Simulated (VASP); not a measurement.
# InP in VASP: relaxation of the atoms with PBE

Aim: the relaxation of the atoms of InP with PBE.

Program: VASP 6.6.1. These are calculated values, not measurements. Logs are shortened: lines on timing, memory, paths and dates and some standing lists are left out, and cuts for length are marked.

### 1 The cell of the first run

The cell holds a slab with vacuum, 8 atoms: a = 4.214 Å, b = 5.959 Å, c = 22.321 Å, α = 90.00°, β = 90.00°, γ = 90.00°.

### 2 Relaxation of the atoms, PBE

The input, INCAR:

```
PREC = Accurate
ENCUT = 520
EDIFF = 1E-6
ISMEAR = -1
SIGMA = 0.02
LREAL = F
LASPH = T
NELM = 80
ALGO = Normal
ISIF = 2
LWAVE = F
LCHARG = F
LDIPOL = T
IDIPOL = 3
DIPOL = 0.5 0.5 0.500
GGA = PE
IBRION = 2
NSW = 60
EDIFFG = -0.01
KPAR = 4
```

The input, KPOINTS:

```
Automatic mesh
0
Gamma
  6 5 1
```

The input, POSCAR:

```
InP
1.0
    4.2139839895      0.0000000000      0.0000000000
    0.0000000000      5.9594733095      0.0000000000
    0.0000000000      0.0000000000     22.3210000000
In P
4 4
Direct
    0.0000000000      0.8750000000      0.3584074194
    0.5000000000      0.3750000000      0.4528024727
    0.0000000000      0.8750000000      0.5471975267
    0.5000000000      0.3750000000      0.6415925806
    0.5000000000      0.6250000000      0.3584074194
    0.0000000000      0.1250000000      0.4528024727
    0.5000000000      0.6250000000      0.5471975267
    0.0000000000      0.1250000000      0.6415925806
```

Potentials or basis: VASP PAW PBE potentials, release 64 (In_d, P).

Command:

```sh
$ cat potpaw_PBE.64/In_d/POTCAR potpaw_PBE.64/P/POTCAR > POTCAR
$ mpirun -np 4 vasp_std > vasp.out
```

OUTCAR:

```text
PREC = Accurate
   ENCUT = 520
   EDIFF = 1E-6
   ISMEAR = -1
   LREAL = F
   LASPH = T
   NELM = 80
   ISIF = 2
   GGA = PE
   IBRION = 2
   NSW = 60
   EDIFFG = -0.01

 ion  position               nearest neighbor table
   1  0.000  0.875  0.358-   6 2.58   5 2.58   5 2.58
   2  0.500  0.375  0.453-   5 2.58   6 2.58   6 2.58   7 2.58
   3  0.000  0.875  0.547-   7 2.58   7 2.58   8 2.58   6 2.58
   4  0.500  0.375  0.642-   8 2.58   8 2.58   7 2.58
   5  0.500  0.625  0.358-   2 2.58   1 2.58   1 2.58
   6  0.000  0.125  0.453-   1 2.58   2 2.58   2 2.58   3 2.58
   7  0.500  0.625  0.547-   3 2.58   3 2.58   4 2.58   2 2.58
   8  0.000  0.125  0.642-   4 2.58   4 2.58   3 2.58

  LATTYP: Found a simple orthorhombic cell.
 ALAT       =     4.2139839895
 B/A-ratio  =     1.4142135624
 C/A-ratio  =     5.2968877090

  Lattice vectors:

 A1 = (   4.2139839895,   0.0000000000,   0.0000000000)
 A2 = (   0.0000000000,   5.9594733095,   0.0000000000)
 A3 = (   0.0000000000,   0.0000000000,  22.3210000000)

Analysis of symmetry for initial positions (statically):
=====================================================================
 Subroutine PRICEL returns:
 Original cell was already a primitive cell.

 Routine SETGRP: Setting up the symmetry group for a
 simple orthorhombic supercell.

 Subroutine GETGRP returns: Found  4 space group operations
 (whereof  2 operations were pure point group operations)
 out of a pool of  8 trial point group operations.

The static configuration has the point symmetry C_1h.
 The point group associated with its full space group is C_2v.

Analysis of symmetry for dynamics (positions and initial velocities):
=====================================================================
 Subroutine PRICEL returns:
 Original cell was already a primitive cell.

 Routine SETGRP: Setting up the symmetry group for a
 simple orthorhombic supercell.

 Subroutine GETGRP returns: Found  4 space group operations
 (whereof  2 operations were pure point group operations)
 out of a pool of  8 trial point group operations.

The dynamic configuration has the point symmetry C_1h.
 The point group associated with its full space group is C_2v.

 Subroutine INISYM returns: Found  4 space group operations
 (whereof  2 operations are pure point group operations),
 and found     1 'primitive' translations

----------------------------------------------------------------------------------------

                                     Primitive cell

  volume of cell :     560.5501

  direct lattice vectors                    reciprocal lattice vectors
     4.213983989  0.000000000  0.000000000     0.237305126  0.000000000  0.000000000
     0.000000000  5.959473309  0.000000000     0.000000000  0.167800064  0.000000000
     0.000000000  0.000000000 22.321000000     0.000000000  0.000000000  0.044800860

  length of vectors
     4.213983989  5.959473309 22.321000000     0.237305126  0.167800064  0.044800860

  position of ions in fractional coordinates (direct lattice)
     0.000000000  0.875000000  0.358407419
     0.500000000  0.375000000  0.452802473
     0.000000000  0.875000000  0.547197527
     0.500000000  0.375000000  0.641592581
     0.500000000  0.625000000  0.358407419
     0.000000000  0.125000000  0.452802473
     0.500000000  0.625000000  0.547197527
     0.000000000  0.125000000  0.641592581

  ion indices of the primitive-cell ions
   primitive index   ion index
                 1           1
                 2           2
                 3           3
                 4           4
                 5           5
                 6           6
                 7           7
                 8           8

----------------------------------------------------------------------------------------

 KPOINTS: Automatic mesh

Automatic generation of k-mesh.
 Grid dimensions read from file:
 generate k-points for:    6    5    1

 Generating k-lattice:

  Cartesian coordinates                     Fractional coordinates (reciprocal lattice)
     0.039550854  0.000000000  0.000000000     0.166666667  0.000000000  0.000000000
     0.000000000  0.033560013  0.000000000     0.000000000  0.200000000  0.000000000
     0.000000000  0.000000000  0.044800860     0.000000000  0.000000000  1.000000000

  Length of vectors
     0.039550854  0.033560013  0.044800860

  Shift w.r.t. Gamma in fractional coordinates (k-lattice)
     0.000000000  0.000000000  0.000000000

 Subroutine IBZKPT returns following result:
 ===========================================

 Found     12 irreducible k-points:

 Following reciprocal coordinates:
            Coordinates               Weight
  0.000000  0.000000  0.000000      1.000000
  0.166667  0.000000  0.000000      2.000000
  0.333333  0.000000  0.000000      2.000000
  0.500000  0.000000  0.000000      1.000000
  0.000000  0.200000  0.000000      2.000000
  0.166667  0.200000  0.000000      4.000000
  0.333333  0.200000  0.000000      4.000000
  0.500000  0.200000  0.000000      2.000000
  0.000000  0.400000  0.000000      2.000000
  0.166667  0.400000  0.000000      4.000000
  0.333333  0.400000  0.000000      4.000000
  0.500000  0.400000  0.000000      2.000000
   k-points           NKPTS =     12   k-points in BZ     NKDIM =     12   number of bands    NBANDS=     43
   number of dos      NEDOS =    301   number of ions     NIONS =      8
   total plane-waves  NPLWV = 258048
   dimension x,y,z NGX =    32 NGY =   48 NGZ =  168
   dimension x,y,z NGXF=    64 NGYF=   96 NGZF=  336
   ions per type =               4   4
   NGX,Y,Z   is equivalent  to a cutoff of  12.62, 13.39, 12.51 a.u.
   NGXF,Y,Z  is equivalent  to a cutoff of  25.25, 26.78, 25.03 a.u.
 SYSTEM =  unknown system
   PREC   = accura    normal or accurate (medium, high low for compatibility)
   ISTART =      0    job   : 0-new  1-cont  2-samecut
   ICHARG =      2    charge: 1-file 2-atom 10-const
   ISPIN  =      1    spin polarized calculation?
   LNONCOLLINEAR =      F non collinear calculations
   LSORBIT =      F    spin-orbit coupling
   LASPH  =      T    aspherical Exc in radial PAW
   ENCUT  =  520.0 eV  38.22 Ry    6.18 a.u.   7.84 11.08 41.50*2*pi/ulx,y,z
   NELM   =     80;   NELMIN=  2; NELMDL= -5     # of ELM steps
   EDIFF  = 0.1E-05   stopping-criterion for ELM
   LREAL  =      F    real-space projection
   EDIFFG = -.1E-01   stopping-criterion for IOM
   NSW    =     60    number of steps for IOM
   IBRION =      2    ionic relax: 0-MD 1-quasi-New 2-CG
   NFREE  =      1    steps in history (QN), initial steepest desc. (CG)
   ISIF   =      2    stress and relaxation
   ISYM   =      2    0-nonsym 1-usesym 2-fastsym
   POTIM  = 0.5000    time-step for ionic-motion
   TEBEG  =    0.0;   TEEND  =   0.0 temperature during run
   PSTRESS=    0.0 pullay stress
   NELECT =      72.0000    total number of electrons
   NUPDOWN=      -1.0000    fix difference up-down
   EMIN   =  10.00;   EMAX   =-10.00  energy-range for DOS
   EFERMI =   0.00;   METHOD = LEGACY
   ISMEAR =    -1;   SIGMA  =   0.02  broadening in eV -4-tet -1-fermi 0-gaus
   EFERMI_NEDOS =   21; number of points for ismear=-14 and -15
   IALGO  =     38    algorithm
   IMIX   =      4    mixing-type and parameters
     AMIX     =   0.40;   BMIX     =  1.00
     AMIX_MAG =   1.60;   BMIX_MAG =  1.00
  volume/ion in A,a.u.               =      70.07       472.85
  Fermi-wavevector in a.u.,A,eV,Ry     =   0.826002  1.560917  9.282963  0.682279
  Thomas-Fermi vector in A             =   1.937958
   LORBIT       =      0    0 simple, 1 ext, 2 COOP (PROOUT), +10 PAW based schemes
   GGA     = PE    functional components
   LHFCALC =     F    Hartree Fock is set to
   AEXX    =    0.0000 exact exchange contribution
   IVDW    =     0    specifies the selected vdW correction
   LEPSILON=     F    determine dielectric tensor
   LRPA    =     F    only Hartree local field effects (RPA)
 conjugate gradient relaxation of ions
 non-spin polarized calculation
  energy-cutoff  :      520.00
  volume of cell :      560.55
 maximum number of plane-waves:     15141
 NGX is ok and might be reduce to    32
   NGX = 15   NGY = 23   NGZ = 83

 dipolmoment           0.000000      0.000000     -0.000000 electrons x Angstroem

--------------------------------------- Ionic step        1  -------------------------------------------

 number of electron      72.0000020 magnetization

 Free energy of the ion-electron system (eV)
  ---------------------------------------------------
  ext. energy  EPLUGINS =         0.00000000
  ---------------------------------------------------
  free energy    TOTEN  =       -30.72668102 eV

  energy without entropy =      -30.72668099  energy(sigma->0) =      -30.72668100

------------------------ aborting loop because EDIFF is reached ----------------------------------------

  FORCE on cell =-STRESS in cart. coord.  units (eV):
  Direction    XX          YY          ZZ          XY          YZ          ZX
  --------------------------------------------------------------------------------------
  -------------------------------------------------------------------------------------
  Total       -2.1962815     -2.2796803      0.2886430      0.0000000      0.0000000      0.0000000
  in kB       -6.2774632     -6.5158355      0.8250063      0.0000000      0.0000000      0.0000000
  external PRESSURE =      -3.9894308 kB  Pullay stress =       0.0000000 kB
[... 107 lines left out ...]
  FREE ENERGIE OF THE ION-ELECTRON SYSTEM (eV)
  ---------------------------------------------------
  free  energy   TOTEN  =       -31.4116458244 eV

  energy  without entropy=      -31.4116458244  energy(sigma->0) =      -31.41164582

[... ionic steps 4 to 18 ...]

--------------------------------------- Ionic step       19  -------------------------------------------

 number of electron      72.0000012 magnetization

------------------------ aborting loop because EDIFF is reached ----------------------------------------

  FORCE on cell =-STRESS in cart. coord.  units (eV):
  Direction    XX          YY          ZZ          XY          YZ          ZX
  --------------------------------------------------------------------------------------
  -------------------------------------------------------------------------------------
  Total       -1.8764340     -0.6130821     -0.0064437      0.0000000      0.0000000      0.0000000
  in kB       -5.3632676     -1.7523255     -0.0184175      0.0000000      0.0000000      0.0000000
  external PRESSURE =      -2.3780035 kB  Pullay stress =       0.0000000 kB
[... 69 lines left out ...]
  energy  without entropy=      -31.8394179149  energy(sigma->0) =      -31.83941791

--------------------------------------- Ionic step       21  -------------------------------------------

 number of electron      72.0000014 magnetization

 dipolmoment           0.000000      0.000000      0.000000 electrons x Angstroem

 Free energy of the ion-electron system (eV)
  ---------------------------------------------------
  ext. energy  EPLUGINS =         0.00000000
  ---------------------------------------------------
  free energy    TOTEN  =       -31.83944501 eV

  energy without entropy =      -31.83944501  energy(sigma->0) =      -31.83944501

 E-fermi :  -1.0822     XC(G=0):  -4.0271

 val. band max:       -1.5119656047   @ k =   0.0000   0.0000   0.0000
 cond. band min:      -0.2912933513   @ k =   0.0000   0.0000   0.0000
 fundamental gap:      1.2206722535
 Fermi energy:        -1.0822376582

 k-point     1 :       0.0000    0.0000    0.0000
  band No.  band energies     occupation
      1     -15.7837      2.00000
      2     -15.7773      2.00000
      3     -15.6935      2.00000
      4     -15.6663      2.00000
      5     -15.6293      2.00000
      6     -15.6249      2.00000
[... 541 lines left out ...]
     42       1.9822      0.00000
     43       3.0106      0.00000

------------------------ aborting loop because EDIFF is reached ----------------------------------------

 vacuum level on the upper side and lower side of the slab       (xc-potential included)        -0.148        -0.148

  FORCE on cell =-STRESS in cart. coord.  units (eV):
  Direction    XX          YY          ZZ          XY          YZ          ZX
  --------------------------------------------------------------------------------------
  -------------------------------------------------------------------------------------
  Total       -1.9060593     -0.6507700     -0.0673142      0.0000000      0.0000000      0.0000000
  in kB       -5.4479433     -1.8600461     -0.1923992      0.0000000      0.0000000      0.0000000
  external PRESSURE =      -2.5001295 kB  Pullay stress =       0.0000000 kB

 VOLUME and BASIS-vectors are now :
 -----------------------------------------------------------------------------
  energy-cutoff  :      520.00
  volume of cell :      560.55
      direct lattice vectors                 reciprocal lattice vectors
     4.213983989  0.000000000  0.000000000     0.237305126  0.000000000  0.000000000
     0.000000000  5.959473309  0.000000000     0.000000000  0.167800064  0.000000000
     0.000000000  0.000000000 22.321000000     0.000000000  0.000000000  0.044800860
[... 14 lines left out ...]
  FREE ENERGIE OF THE ION-ELECTRON SYSTEM (eV)
  ---------------------------------------------------
  free  energy   TOTEN  =       -31.8394450085 eV

  energy  without entropy=      -31.8394450085  energy(sigma->0) =      -31.83944501

 reached required accuracy - stopping structural energy minimisation

 vacuum level on the upper side and lower side of the slab         3.573         3.573
```

Run time: 30 min. Hardware: 4 MPI ranks of Intel Xeon Platinum 8175M at 2.50GHz (Skylake/Cascade Lake), shared host; peak memory 0.76 GiB.

Results:

```
Free energy                  : -31.8394 eV
Energy gained by relaxing    : 139.1 meV/atom
Ionic steps                  : 21
Largest force after relaxing : 0.007 eV/Å
Band gap on the k mesh       : 1.22 eV
```

Forces in eV/Å, atoms in the order of the input:
```
In   0.000 -0.001 -0.005
In   0.000  0.000 -0.007
In   0.000  0.000  0.007
In   0.000 -0.001  0.005
P    0.000  0.003  0.005
P    0.000 -0.002  0.005
P    0.000 -0.002 -0.005
P    0.000  0.003 -0.005
```

The path:
| step | energy change (eV) | largest force (eV/Å) | pressure (GPa) |
| --- | --- | --- | --- |
| 1 | 0.0000 | 1.3872 | -0.40 |
| 2 | -0.2863 | 1.1464 | -0.35 |
| 3 | -0.6850 | 0.9721 | -0.17 |
| 4 | -0.9252 | 0.5263 | -0.32 |
| 5 | -1.0442 | 0.5068 | -0.48 |
| 6 | -1.0800 | 0.2300 | -0.48 |
| 7 | -1.0800 | 0.2276 | -0.47 |
| 8 | -1.0917 | 0.1195 | -0.46 |
| 9 | -1.0958 | 0.2093 | -0.44 |
| 10 | -1.1043 | 0.1452 | -0.37 |
| 11 | -1.1103 | 0.0706 | -0.26 |
| 12 | -1.1105 | 0.0683 | -0.23 |
| 13 | -1.1121 | 0.0265 | -0.23 |
| 14 | -1.1123 | 0.0332 | -0.22 |
| 15 | -1.1125 | 0.0171 | -0.22 |
| 16 | -1.1126 | 0.0178 | -0.22 |
| 17 | -1.1125 | 0.0348 | -0.23 |
| 18 | -1.1126 | 0.0222 | -0.22 |
| 19 | -1.1127 | 0.0110 | -0.24 |
| 20 | -1.1127 | 0.0119 | -0.24 |
| 21 | -1.1128 | 0.0072 | -0.25 |

Final structure:
```yaml
crystal:
  lattice:
    - [4.21398, 0.00000, 0.00000]
    - [0.00000, 5.95947, 0.00000]
    - [0.00000, 0.00000, 22.32100]
  atoms:
    - { symbol: In, position: [0.00000, 0.83036, 0.37962] }
    - { symbol: In, position: [0.50000, 0.39833, 0.44660] }
    - { symbol: In, position: [0.00000, 0.89833, 0.55340] }
    - { symbol: In, position: [0.50000, 0.33036, 0.62038] }
    - { symbol: P, position: [0.50000, 0.62321, 0.34765] }
    - { symbol: P, position: [0.00000, 0.14810, 0.45570] }
    - { symbol: P, position: [0.50000, 0.64810, 0.54430] }
    - { symbol: P, position: [0.00000, 0.12321, 0.65235] }
```

Levels at points of the mesh, in eV from the valence-band top:
```tsv
k point	band 34	band 35	band 36	band 37	band 38	band 39
(0.00, 0.00, 0.00)	-0.47	-0.38	0.00	1.22	1.96	1.98
(0.50, 0.00, 0.00)	-1.41	-0.76	-0.76	1.51	1.51	2.44
```

Caveat: spin-orbit coupling is left out, which moves the levels of the heavy elements.
